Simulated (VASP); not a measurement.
# SrTiO3 (R-3m) in VASP: notebook

SrTiO3 is run at these levels: PBEsol; tasks: electric field gradients.

Everything below comes from runs of VASP 6.6.1. Logs are shortened: lines on timing, memory, paths and dates and some standing lists are left out, and cuts for length are marked.

## (1) The cell of the first run

The structure is trigonal, space group R-3m (No. 166). Conventional cell: a = 5.495 Å, b = 5.495 Å, c = 6.831 Å, α = 90.00°, β = 90.00°, γ = 120.00°. Within 3.6 Å of Sr (site symmetry -3m) lie 12 O at 2.75 to 2.78 Å and 8 Ti at 3.37 to 3.42 Å. Ti (site symmetry -3m) has 6 O at 1.95 Å within 2.6 Å. O (site symmetry 2/m) has 2 Ti at 1.95 Å within 2.6 Å.

## (2) Electric field gradients, PBEsol (equal xy, yz and zx shear strains of +1 %)

File INCAR:

```
SYSTEM = SrTiO3
PREC = Accurate
ENCUT = 520
EDIFF = 1E-8
ISMEAR = -1
SIGMA = 0.05
LREAL = .FALSE.
LASPH = .TRUE.
NELM = 80
ALGO = Normal
ISIF = 2
LWAVE = .FALSE.
LCHARG = .FALSE.
GGA = PS
LEFG = .TRUE.
NBANDS = 28
```

File KPOINTS:

```
regular mesh
0
G
  7 7 7
  0 0 0
```

File POSCAR:

```
SrTiO3
1.0
    3.9050000000      0.0195250000      0.0195250000
    0.0195250000      3.9050000000      0.0195250000
    0.0195250000      0.0195250000      3.9050000000
Sr Ti O
1 1 3
Direct
    0.0000000000      0.0000000000      0.0000000000
    0.5000000000      0.5000000000      0.5000000000
    0.0000000000      0.5000000000      0.5000000000
    0.5000000000      0.0000000000      0.5000000000
    0.5000000000      0.5000000000      0.0000000000
```

Potentials or basis: VASP PAW PBE potentials, release 64 (Sr_sv, Ti_sv, O).

Launch:

```bash
cat potpaw_PBE.64/Sr_sv/POTCAR potpaw_PBE.64/Ti_sv/POTCAR potpaw_PBE.64/O/POTCAR > POTCAR
mpirun -np 1 vasp_std > vasp.out
```

OUTCAR:

```text
SYSTEM = SrTiO3
   PREC = Accurate
   ENCUT = 520
   EDIFF = 1E-8
   ISMEAR = -1
   LREAL = .FALSE.
   LASPH = .TRUE.
   NELM = 80
   ISIF = 2
   GGA = PS

 ion  position               nearest neighbor table
   1  0.000  0.000  0.000-   3 2.75   4 2.75   3 2.75   5 2.75   4 2.75   5 2.75   3 2.78   3 2.78
                             4 2.78   4 2.78   5 2.78   5 2.78   2 3.37   2 3.37   2 3.37   2 3.37
   2  0.500  0.500  0.500-   3 1.95   4 1.95   5 1.95   5 1.95   4 1.95   3 1.95   1 3.37   1 3.37
                             1 3.37   1 3.37   1 3.37   1 3.37   1 3.42   1 3.42
   3  0.000  0.500  0.500-   2 1.95   2 1.95   1 2.75   1 2.75   1 2.78   1 2.78
   4  0.500  0.000  0.500-   2 1.95   2 1.95   1 2.75   1 2.75   1 2.78   1 2.78
   5  0.500  0.500  0.000-   2 1.95   2 1.95   1 2.75   1 2.75   1 2.78   1 2.78

  LATTYP: Found a trigonal (rhomboedric) cell.
 ALAT       =     3.9050976238
 COS(alpha) =     0.0100244988

  Lattice vectors:

 A1 = (   3.9050000000,   0.0195250000,   0.0195250000)
 A2 = (   0.0195250000,   3.9050000000,   0.0195250000)
 A3 = (   0.0195250000,   0.0195250000,   3.9050000000)

Analysis of symmetry for initial positions (statically):
=====================================================================
 Subroutine PRICEL returns:
 Original cell was already a primitive cell.

 Routine SETGRP: Setting up the symmetry group for a
 trigonal (rhombohedral) supercell.

 Subroutine GETGRP returns: Found 12 space group operations
 (whereof 12 operations were pure point group operations)
 out of a pool of 12 trial point group operations.

The static configuration has the point symmetry D_3d.

Analysis of symmetry for dynamics (positions and initial velocities):
=====================================================================
 Subroutine PRICEL returns:
 Original cell was already a primitive cell.

 Routine SETGRP: Setting up the symmetry group for a
 trigonal (rhombohedral) supercell.

 Subroutine GETGRP returns: Found 12 space group operations
 (whereof 12 operations were pure point group operations)
 out of a pool of 12 trial point group operations.

The dynamic configuration has the point symmetry D_3d.

 Subroutine INISYM returns: Found 12 space group operations
 (whereof 12 operations are pure point group operations),
 and found     1 'primitive' translations

----------------------------------------------------------------------------------------

                                     Primitive cell

  volume of cell :      59.5430

  direct lattice vectors                    reciprocal lattice vectors
     3.905000000  0.019525000  0.019525000     0.256094687 -0.001274103 -0.001274103
     0.019525000  3.905000000  0.019525000    -0.001274103  0.256094687 -0.001274103
     0.019525000  0.019525000  3.905000000    -0.001274103 -0.001274103  0.256094687

  length of vectors
     3.905097624  3.905097624  3.905097624     0.256101026  0.256101026  0.256101026

  position of ions in fractional coordinates (direct lattice)
     0.000000000  0.000000000  0.000000000
     0.500000000  0.500000000  0.500000000
     1.000000000  0.500000000  0.500000000
     0.500000000  1.000000000  0.500000000
     0.500000000  0.500000000  1.000000000

  ion indices of the primitive-cell ions
   primitive index   ion index
                 1           1
                 2           2
                 3           3
                 4           4
                 5           5

----------------------------------------------------------------------------------------

 KPOINTS: regular mesh

Automatic generation of k-mesh.
 Grid dimensions read from file:
 generate k-points for:    7    7    7

 Generating k-lattice:

  Cartesian coordinates                     Fractional coordinates (reciprocal lattice)
     0.036584955 -0.000182015 -0.000182015     0.142857143 -0.000000000 -0.000000000
[... 51 lines left out ...]
   ISTART =      0    job   : 0-new  1-cont  2-samecut
   ICHARG =      2    charge: 1-file 2-atom 10-const
   ISPIN  =      1    spin polarized calculation?
   LNONCOLLINEAR =      F non collinear calculations
   LSORBIT =      F    spin-orbit coupling
   LASPH  =      T    aspherical Exc in radial PAW
   ENCUT  =  520.0 eV  38.22 Ry    6.18 a.u.   7.26  7.26  7.26*2*pi/ulx,y,z
   NELM   =     80;   NELMIN=  2; NELMDL= -5     # of ELM steps
   EDIFF  = 0.1E-07   stopping-criterion for ELM
   LREAL  =      F    real-space projection
   EDIFFG = 0.1E-06   stopping-criterion for IOM
   NSW    =      0    number of steps for IOM
   IBRION =     -1    ionic relax: 0-MD 1-quasi-New 2-CG
   NFREE  =      0    steps in history (QN), initial steepest desc. (CG)
   ISIF   =      2    stress and relaxation
   ISYM   =      2    0-nonsym 1-usesym 2-fastsym
   POTIM  = 0.5000    time-step for ionic-motion
   TEBEG  =    0.0;   TEEND  =   0.0 temperature during run
   PSTRESS=    0.0 pullay stress
   NELECT =      40.0000    total number of electrons
   NUPDOWN=      -1.0000    fix difference up-down
   EMIN   =  10.00;   EMAX   =-10.00  energy-range for DOS
   EFERMI =   0.00;   METHOD = LEGACY
   ISMEAR =    -1;   SIGMA  =   0.05  broadening in eV -4-tet -1-fermi 0-gaus
   EFERMI_NEDOS =   21; number of points for ismear=-14 and -15
   IALGO  =     38    algorithm
   IMIX   =      4    mixing-type and parameters
     AMIX     =   0.40;   BMIX     =  1.00
     AMIX_MAG =   1.60;   BMIX_MAG =  1.00
  volume/ion in A,a.u.               =      11.91        80.36
  Fermi-wavevector in a.u.,A,eV,Ry     =   1.433787  2.709464 27.970107  2.055745
  Thomas-Fermi vector in A             =   2.553267
   LORBIT       =      0    0 simple, 1 ext, 2 COOP (PROOUT), +10 PAW based schemes
   GGA     = PS    functional components
   LHFCALC =     F    Hartree Fock is set to
   AEXX    =    0.0000 exact exchange contribution
   IVDW    =     0    specifies the selected vdW correction
   LEPSILON=     F    determine dielectric tensor
   LRPA    =     F    only Hartree local field effects (RPA)
 non-spin polarized calculation
  energy-cutoff  :      520.00
  volume of cell :       59.54
 maximum number of plane-waves:      1617
 NGX is ok and might be reduce to    30

 number of electron      40.0000006 magnetization

 Free energy of the ion-electron system (eV)
  ---------------------------------------------------
  ext. energy  EPLUGINS =         0.00000000
  ---------------------------------------------------
  free energy    TOTEN  =       -42.00896564 eV

  energy without entropy =      -42.00896564  energy(sigma->0) =      -42.00896564

 E-fermi :   4.9234     XC(G=0): -11.5401

 val. band max:        3.9661874301   @ k =  -0.4286   0.4286   0.4286
 cond. band min:       5.8089629608   @ k =   0.0000   0.0000   0.0000
 fundamental gap:      1.8427755307
 Fermi energy:         4.9233601857

 k-point     1 :       0.0000    0.0000    0.0000
  band No.  band energies     occupation
      1     -52.1752      2.00000
      2     -28.6182      2.00000
      3     -28.5407      2.00000
      4     -28.5407      2.00000
      5     -28.5296      2.00000
      6     -13.3337      2.00000
[... 733 lines left out ...]
     27      12.1330      0.00000
     28      12.3063      0.00000

 [... further k-points ...]

------------------------ aborting loop because EDIFF is reached ----------------------------------------

  FORCE on cell =-STRESS in cart. coord.  units (eV):
  Direction    XX          YY          ZZ          XY          YZ          ZX
  --------------------------------------------------------------------------------------
  -------------------------------------------------------------------------------------
  Total       -0.4658596     -0.4658596     -0.4658596     -0.4164850     -0.4164850     -0.4164850
  in kB      -12.5353064    -12.5353064    -12.5353064    -11.2067414    -11.2067414    -11.2067414
  external PRESSURE =     -12.5353064 kB  Pullay stress =       0.0000000 kB

 VOLUME and BASIS-vectors are now :
 -----------------------------------------------------------------------------
  energy-cutoff  :      520.00
  volume of cell :       59.54
      direct lattice vectors                 reciprocal lattice vectors
     3.905000000  0.019525000  0.019525000     0.256094687 -0.001274103 -0.001274103
     0.019525000  3.905000000  0.019525000    -0.001274103  0.256094687 -0.001274103
     0.019525000  0.019525000  3.905000000    -0.001274103 -0.001274103  0.256094687

 POSITION                                       TOTAL-FORCE (eV/Angst)
 -----------------------------------------------------------------------------------
      0.00000      0.00000      0.00000        -0.000000      0.000000      0.000000
      1.97202      1.97202      1.97202         0.000000     -0.000000     -0.000000
      0.01953      1.96226      1.96226        -0.000000     -0.000000      0.000000
      1.96226      0.01953      1.96226         0.000000     -0.000000      0.000000
      1.96226      1.96226      0.01953        -0.000000      0.000000      0.000000
 -----------------------------------------------------------------------------------
    total drift:                                0.000000      0.000000     -0.000000

  FREE ENERGIE OF THE ION-ELECTRON SYSTEM (eV)
  ---------------------------------------------------
  free  energy   TOTEN  =       -42.0089656383 eV

  energy  without entropy=      -42.0089656370  energy(sigma->0) =      -42.00896564

 Electric field gradients (V/A^2)
---------------------------------------------------------------------
 ion       V_xx      V_yy      V_zz      V_xy      V_xz      V_yz
---------------------------------------------------------------------
   1      -0.000     0.000    -0.000     3.053     3.053     3.053
   2      -0.000     0.000     0.000    -1.958    -1.958    -1.958
   3       9.380    -4.690    -4.690     1.420     1.420    -0.466
   4      -4.690     9.380    -4.690     1.420    -0.466     1.420
   5      -4.690    -4.690     9.380    -0.466     1.420     1.420
---------------------------------------------------------------------

 Electric field gradients after diagonalization (V/A^2)
 (convention: |V_zz| > |V_xx| > |V_yy|)
----------------------------------------------------------------------
 ion       V_xx      V_yy      V_zz     asymmetry (V_yy - V_xx)/ V_zz
----------------------------------------------------------------------
   1      -3.053    -3.053     6.106       0.000
   2       1.958     1.958    -3.917       0.000
   3      -5.428    -4.223     9.652       0.125
   4      -5.428    -4.223     9.652       0.125
   5      -5.428    -4.223     9.652       0.125
----------------------------------------------------------------------

           NMR quadrupolar parameters

 Cq : quadrupolar parameter    Cq=e*Q*V_zz/h
 eta: asymmetry parameters     (V_yy - V_xx)/ V_zz
 Q  : nuclear electric quadrupole moment in mb (millibarn)
----------------------------------------------------------------------
 ion       Cq(MHz)       eta       Q (mb)
----------------------------------------------------------------------
   1       0.015       0.000       1.000
   2      -0.009       0.000       1.000
   3       0.023       0.125       1.000
   4       0.023       0.125       1.000
   5       0.023       0.125       1.000
----------------------------------------------------------------------
```

Run time: 92 s. Hardware: 1 thread of Intel Xeon Platinum 8275CL at 3.00GHz (Skylake/Cascade Lake), shared host; peak memory 0.21 GiB.

What came out:

```yaml
Free_energy: -42.0090 eV
Pressure: -1.3 GPa
Band_gap_on_the_k_mesh: 1.84 eV (least direct gap 2.11 eV)
Largest_electric_field_gradient_by_atom: Sr +6.1; Ti -3.9; O +9.7 V/Å²
```

Electric field gradients, principal values (V/Å²):
| atom | least | middle | greatest (by size) |
| --- | --- | --- | --- |
| 1 Sr | -3.053 | -3.053 | 6.106 |
| 2 Ti | 1.958 | 1.958 | -3.917 |
| 3 O | -4.223 | -5.428 | 9.652 |
| 4 O | -4.223 | -5.428 | 9.652 |
| 5 O | -4.223 | -5.428 | 9.652 |

Caveat: the cell differs from its parent crystal (equal xy, yz and zx shear strains of +1 %); without QUAD_EFG the Cq values of the log hold for a quadrupole moment of 1 mb, not for the nuclei; the PAW data sets were made with another functional, which shifts forces and pressure a little. A k mesh can miss the band edges.

## (3) Electric field gradients, PBEsol (equal xy, yz and zx shear strains of +1 %)

File INCAR:

```
  PREC = Accurate
  ENCUT = 520
  EDIFF = 1E-8
  ISMEAR = -1
  SIGMA = 0.05
  LREAL = F
  LASPH = T
  NELM = 60
  ALGO = Normal
  ISIF = 2
  LWAVE = F
  LCHARG = F
  GGA = PS
  LEFG = T
  NBANDS = 28
```

File KPOINTS:

```
Automatic mesh
0
Gamma
  7 7 7
```

POSCAR is that of step 2.

Potentials or basis: VASP PAW PBE potentials, release 64 (Sr_sv, Ti_sv, O).

Launch:

```bash
cat potpaw_PBE.64/Sr_sv/POTCAR potpaw_PBE.64/Ti_sv/POTCAR potpaw_PBE.64/O/POTCAR > POTCAR
mpirun -np 1 vasp_std > vasp.out
```

OUTCAR:

```text
PREC = Accurate
   ENCUT = 520
   EDIFF = 1E-8
   ISMEAR = -1
   LREAL = F
   LASPH = T
   NELM = 60
   ISIF = 2
   GGA = PS

 ion  position               nearest neighbor table
   1  0.000  0.000  0.000-   3 2.75   4 2.75   3 2.75   5 2.75   4 2.75   5 2.75   3 2.78   3 2.78
                             4 2.78   4 2.78   5 2.78   5 2.78   2 3.37   2 3.37   2 3.37   2 3.37
   2  0.500  0.500  0.500-   3 1.95   4 1.95   5 1.95   5 1.95   4 1.95   3 1.95   1 3.37   1 3.37
                             1 3.37   1 3.37   1 3.37   1 3.37   1 3.42   1 3.42
   3  0.000  0.500  0.500-   2 1.95   2 1.95   1 2.75   1 2.75   1 2.78   1 2.78
   4  0.500  0.000  0.500-   2 1.95   2 1.95   1 2.75   1 2.75   1 2.78   1 2.78
   5  0.500  0.500  0.000-   2 1.95   2 1.95   1 2.75   1 2.75   1 2.78   1 2.78

  LATTYP: Found a trigonal (rhomboedric) cell.
 ALAT       =     3.9050976238
 COS(alpha) =     0.0100244988

  Lattice vectors:

 A1 = (   3.9050000000,   0.0195250000,   0.0195250000)
 A2 = (   0.0195250000,   3.9050000000,   0.0195250000)
 A3 = (   0.0195250000,   0.0195250000,   3.9050000000)

Analysis of symmetry for initial positions (statically):
=====================================================================
 Subroutine PRICEL returns:
 Original cell was already a primitive cell.

 Routine SETGRP: Setting up the symmetry group for a
 trigonal (rhombohedral) supercell.

 Subroutine GETGRP returns: Found 12 space group operations
 (whereof 12 operations were pure point group operations)
 out of a pool of 12 trial point group operations.

The static configuration has the point symmetry D_3d.

Analysis of symmetry for dynamics (positions and initial velocities):
=====================================================================
 Subroutine PRICEL returns:
[... 922 lines left out ...]
  Total       -0.4658596     -0.4658596     -0.4658596     -0.4164850     -0.4164850     -0.4164850
  in kB      -12.5353064    -12.5353064    -12.5353064    -11.2067414    -11.2067414    -11.2067414
  external PRESSURE =     -12.5353064 kB  Pullay stress =       0.0000000 kB

 VOLUME and BASIS-vectors are now :
 -----------------------------------------------------------------------------
  energy-cutoff  :      520.00
  volume of cell :       59.54
      direct lattice vectors                 reciprocal lattice vectors
     3.905000000  0.019525000  0.019525000     0.256094687 -0.001274103 -0.001274103
     0.019525000  3.905000000  0.019525000    -0.001274103  0.256094687 -0.001274103
     0.019525000  0.019525000  3.905000000    -0.001274103 -0.001274103  0.256094687

 POSITION                                       TOTAL-FORCE (eV/Angst)
 -----------------------------------------------------------------------------------
      0.00000      0.00000      0.00000        -0.000000      0.000000      0.000000
      1.97202      1.97202      1.97202         0.000000     -0.000000     -0.000000
      0.01953      1.96226      1.96226        -0.000000     -0.000000      0.000000
      1.96226      0.01953      1.96226         0.000000     -0.000000      0.000000
      1.96226      1.96226      0.01953        -0.000000      0.000000      0.000000
 -----------------------------------------------------------------------------------
    total drift:                                0.000000      0.000000     -0.000000

  FREE ENERGIE OF THE ION-ELECTRON SYSTEM (eV)
  ---------------------------------------------------
  free  energy   TOTEN  =       -42.0089656383 eV

  energy  without entropy=      -42.0089656370  energy(sigma->0) =      -42.00896564

 Electric field gradients (V/A^2)
---------------------------------------------------------------------
 ion       V_xx      V_yy      V_zz      V_xy      V_xz      V_yz
---------------------------------------------------------------------
   1      -0.000     0.000    -0.000     3.053     3.053     3.053
   2      -0.000     0.000     0.000    -1.958    -1.958    -1.958
   3       9.380    -4.690    -4.690     1.420     1.420    -0.466
   4      -4.690     9.380    -4.690     1.420    -0.466     1.420
   5      -4.690    -4.690     9.380    -0.466     1.420     1.420
---------------------------------------------------------------------

 Electric field gradients after diagonalization (V/A^2)
 (convention: |V_zz| > |V_xx| > |V_yy|)
----------------------------------------------------------------------
 ion       V_xx      V_yy      V_zz     asymmetry (V_yy - V_xx)/ V_zz
----------------------------------------------------------------------
   1      -3.053    -3.053     6.106       0.000
   2       1.958     1.958    -3.917       0.000
   3      -5.428    -4.223     9.652       0.125
   4      -5.428    -4.223     9.652       0.125
   5      -5.428    -4.223     9.652       0.125
----------------------------------------------------------------------

           NMR quadrupolar parameters

 Cq : quadrupolar parameter    Cq=e*Q*V_zz/h
 eta: asymmetry parameters     (V_yy - V_xx)/ V_zz
 Q  : nuclear electric quadrupole moment in mb (millibarn)
----------------------------------------------------------------------
 ion       Cq(MHz)       eta       Q (mb)
----------------------------------------------------------------------
   1       0.015       0.000       1.000
   2      -0.009       0.000       1.000
   3       0.023       0.125       1.000
   4       0.023       0.125       1.000
   5       0.023       0.125       1.000
----------------------------------------------------------------------
```

Wall time 90 s (1 thread of Intel Xeon Platinum 8275CL at 3.00GHz (Skylake/Cascade Lake), shared host); peak memory 0.22 GiB.

Results:

```yaml
Free_energy: -42.0090 eV
Pressure: -1.3 GPa
Band_gap_on_the_k_mesh: 1.84 eV (least direct gap 2.11 eV)
Largest_electric_field_gradient_by_atom: Sr +6.1; Ti -3.9; O +9.7 V/Å²
```

Stress tensor (GPa, compression positive):
```
-1.25 -1.12 -1.12
-1.12 -1.25 -1.12
-1.12 -1.12 -1.25
```

Electric field gradients, principal values (V/Å²):
```
atom   least  middle  greatest (by size)
1 Sr  -3.053  -3.053               6.106
2 Ti   1.958   1.958              -3.917
 3 O  -4.223  -5.428               9.652
 4 O  -4.223  -5.428               9.652
 5 O  -4.223  -5.428               9.652
```

Caveat: the cell differs from its parent crystal (equal xy, yz and zx shear strains of +1 %); without QUAD_EFG the Cq values of the log hold for a quadrupole moment of 1 mb, not for the nuclei; the PAW data sets were made with another functional, which shifts forces and pressure a little. A k mesh can miss the band edges.

(Part 1 of 2 ends here.)
